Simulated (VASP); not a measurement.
Set up this calculation in VASP 6.6.1, as the native input.

| Property | Result |
| --- | --- |
| Task | single point |
| Functional | LDA |
| Potentials or basis | VASP PAW LDA potentials, release 64 (C, H) |
| Cutoff | 520 eV |
| k mesh | 2 × 2 × 1 |
| Occupations | gaussian, width 0.02 eV |
| Spin | no spin polarisation |
| Dipole correction | no |
| Further INCAR settings | LREAL = Auto; ALGO = Normal; EDIFF = 1e-07; NBANDS = 93 |

The structure of HC17 lies in POSCAR:

```
HC17
1.0
    9.8640000000      0.0000000000      0.0000000000
   -4.9320000000      8.5424750000      0.0000000000
    0.0000000000      0.0000000000     12.0000000000
C H
34 2
Direct
   -0.0073444722     -0.0051090580      0.0713267500
    0.1591561649      0.0781414052      0.0713283333
   -0.0073443331      0.2449745536      0.0713191667
    0.1591560856      0.3282247826      0.0713210833
   -0.0073985716      0.4949009508      0.0745541667
    0.1592104126      0.5782054967      0.0745537500
   -0.0073985850      0.7449096427      0.0745564167
    0.1592103564      0.8282143056      0.0745557500
    0.2424682359     -0.0050840067      0.0737480000
    0.4091766180      0.0782098865      0.0751609167
    0.2424275616      0.2448186269      0.0713805833
    0.4091353224      0.3281721047      0.0736802500
    0.2424684889      0.4947619981      0.0737437500
    0.4091768920      0.5781757629      0.0751601667
    0.2425236104      0.7448665638      0.0754643333
    0.4091896266      0.8281992046      0.0761655833
    0.4925188353     -0.0051269685      0.0760392500
    0.6592365480      0.0782297870      0.0751744167
    0.4925747842      0.2448847670      0.0751783333
    0.6592924812      0.3282412884      0.0760421667
    0.4925750887      0.4948989608      0.0751773333
    0.6592927639      0.5782596964      0.0760418333
    0.4925191181      0.7448547406      0.0760401667
    0.6592368518      0.8282155933      0.0751760000
    0.7426762710     -0.0050574336      0.0736760000
    0.9093840360      0.0782968636      0.0713762500
    0.7426348155      0.2449046676      0.0751594167
    0.9093433032      0.3281993802      0.0737429167
    0.7426221539      0.4949152324      0.0761685000
    0.9092881158      0.5782485755      0.0754660833
    0.7426350485      0.7449387912      0.0751610000
    0.9093434557      0.8283533753      0.0737475833
    1.0055924565      1.1263426583      0.3123262500
    1.1461418100      1.1966498000      0.3123544167
    0.8800069521      1.0635358020      0.3089218333
    1.2717305238      1.2594894337      0.3090104167
```

The input as run:

INCAR

```
PREC = Accurate
ENCUT = 520
EDIFF = 1E-7
ISMEAR = 0
SIGMA = 0.02
LREAL = Auto
LASPH = True
NELM = 100
ALGO = Normal
ISIF = 2
LWAVE = False
LCHARG = False
NBANDS = 93
```

KPOINTS

```
regular mesh
0
Gamma
  2 2 1
```

Potentials or basis: VASP PAW LDA potentials, release 64 (C, H).

Run with:

```sh
$ cat potpaw_LDA.64/C/POTCAR potpaw_LDA.64/H/POTCAR > POTCAR
$ mpirun -np 1 vasp_std > vasp.out
```

Results of the run:

The largest force is 0.149 eV/Å. The band gap on the k mesh is 1.93 eV.

Caveat: there is no dipole correction, which matters where the two faces differ.

Run time: 17 min on 1 thread of Intel(R) Xeon(R) Platinum 8488C (Sapphire Rapids), with other jobs on the host, peak memory 0.82 GiB.
